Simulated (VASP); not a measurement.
Wanted: the native input for a VASP 6.6.1 run.

```
Task                    : single point
Functional              : PBE
Potentials or basis     : VASP PAW PBE potentials, release 64 (O, H)
Cutoff                  : 520 eV
k mesh                  : 8 × 8 × 12
Occupations             : gaussian, width 0.1218 eV
Spin                    : no spin polarisation
Dipole correction       : no
k mesh for the DOS      : 12 × 12 × 18
Occupations for the DOS : tetrahedron
Further INCAR settings  : ALGO = Normal; EDIFF = 1e-07
```

HO2:

```
O H
1.0
     4.13829    0.00000    0.00000
     0.00000    4.13829    0.00000
     0.00000    0.00000    2.66870
O H
4 2
Cartesian
  1.3532 1.3532 0.0000
  0.7159 3.4224 1.3343
  2.7851 2.7851 0.0000
  3.4224 0.7159 1.3343
  0.0000 0.0000 0.0000
  2.0691 2.0691 1.3343
```

The input as run:

POSCAR

```
HO2
1.0
    4.1382870000      0.0000000000      0.0000000000
    0.0000000000      4.1382870000      0.0000000000
    0.0000000000      0.0000000000      2.6686990000
O H
4 2
Direct
    0.3270000000      0.3270000000      0.0000000000
    0.1730000000      0.8270000000      0.5000000000
    0.6730000000      0.6730000000      0.0000000000
    0.8270000000      0.1730000000      0.5000000000
    0.0000000000      0.0000000000      0.0000000000
    0.5000000000      0.5000000000      0.5000000000
```

INCAR.step1

```
  PREC = Accurate
  ENCUT = 520
  EDIFF = 1E-7
  ISMEAR = 0
  SIGMA = 0.1218
  LREAL = False
  LASPH = True
  NELM = 60
  ALGO = Normal
  ISIF = 2
  LWAVE = False
  LCHARG = True
  GGA = PE
  NBANDS = 22
```

KPOINTS.step1

```
Automatic mesh
0
Gamma
  8 8 12
```

INCAR.step2

```
  PREC = Accurate
  ENCUT = 520
  EDIFF = 1E-7
  ISMEAR = -5
  SIGMA = 0.1218
  LREAL = False
  LASPH = True
  NELM = 60
  ALGO = Normal
  ISIF = 2
  LWAVE = False
  LCHARG = False
  GGA = PE
  LORBIT = 10
  NEDOS = 2001
  ICHARG = 11
```

KPOINTS.step2

```
Automatic mesh
0
Gamma
  12 12 18
```

Potentials or basis: VASP PAW PBE potentials, release 64 (O, H).

Command:

```console
$ cat potpaw_PBE.64/O/POTCAR potpaw_PBE.64/H/POTCAR > POTCAR
$ cp INCAR.step1 INCAR
$ cp KPOINTS.step1 KPOINTS
$ mpirun -np 1 vasp_std > vasp.out
$ cp INCAR.step2 INCAR
$ cp KPOINTS.step2 KPOINTS
$ mpirun -np 1 vasp_std > vasp.out
```

Results of the run:

```yaml
Valence_electrons_inside_the_program's_atomic_spheres: O 4.63; H 0.31
```

Wall time 3.4 min on 1 thread of Oxide Virtual Turin-like Processor (shared host), peak memory 0.24 GiB.
